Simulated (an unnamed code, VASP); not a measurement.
## ZrH: VASP beside the unnamed code

```
CELL_PARAMETERS angstrom
3.19896 0.00000 0.00000
0.00000 3.19896 0.00000
0.00000 0.00000 4.88113
ATOMIC_POSITIONS crystal
Zr 0.00000 0.50000 0.00000
Zr 0.50000 0.00000 0.50000
H 0.00000 0.00000 0.75000
H 0.00000 0.00000 0.25000
```

Alike in both runs: task electric field gradients; functional PBEsol; k mesh 9 × 9 × 6; occupations fermi-dirac, width 0.02 eV; no spin polarisation.

|  | VASP | unnamed code |
| --- | --- | --- |
| version | VASP 6.6.1 | unnamed code |
| potentials or method | VASP PAW PBE potentials, release 64 (Zr_sv, H), cutoff 520 eV | all-electron PAW with datasets made for the crystal, scalar-relativistic |

```csv
,VASP,unnamed code,unnamed code less VASP
pressure (GPa),2.5,2.4,-0.03
"traceless stress, the component that is largest in VASP (GPa)",1.46,1.46,+0.003
size of Vzz on the site where it differs most (V/Å²),89.6,86.2,-3.39
```

VASP's potentials were made for PBE, not for PBEsol. The unnamed code ran all-electron here, and VASP with PAW potentials.

Run times:

|  | VASP | unnamed code |
| --- | --- | --- |
| wall time | not given | 10 s |
| run on | 1 core | 1 thread |
| processor | virtual AMD Turin | Arm Neoverse V2 |
| launch command | `mpirun -np 1 vasp_std > vasp.out` | `dft run input.yaml --threads 1 --pin off --max-ram 4096MiB --backend cpu --events-out ev --progress --plain --runs-dir out` |

Each run was timed once on a host shared with other jobs, which can slow it. A time includes anything else that the run computed. The unnamed code was a development build. These times show the scale of the cost.
